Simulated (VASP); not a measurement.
Here is a VASP 6.6.1 calculation.

INCAR

```
PREC = Accurate ; ENCUT = 520
EDIFF = 1E-6 ; ISMEAR = -1
SIGMA = 0.1 ; LREAL = False
LASPH = True ; NELM = 60
ALGO = Normal ; ISIF = 2
LWAVE = False ; LCHARG = True
GGA = PE ; LELF = True
LVHAR = True ; NBANDS = 17
```

KPOINTS

```
regular mesh
0
Gamma
  11 11 11
```

POSCAR

```
TePb
1.0
    0.0000000000      3.1226151835      3.1226151835
    3.1226151835      0.0000000000      3.1226151835
    3.1226151835      3.1226151835      0.0000000000
Pb Te
1 1
Direct
    0.0000000000      0.0000000000      0.0000000000
    0.5000000000      0.5000000000      0.5000000000
```

Potentials or basis: VASP PAW PBE potentials, release 64 (Pb_d, Te).

Command:

```bash
$ cat potpaw_PBE.64/Pb_d/POTCAR potpaw_PBE.64/Te/POTCAR > POTCAR
$ mpirun -np 1 vasp_std > vasp.out
```

Question: What does it give for the pressure?

Answer: 8.2 GPa.

Caveat: the cell stands under pressure.

Timing: the PBE single point behind this (2 atoms in its input) took 69 s on one MPI rank of Intel Xeon Platinum 8259CL (Skylake/Cascade Lake). The host was shared, so the time is rough.
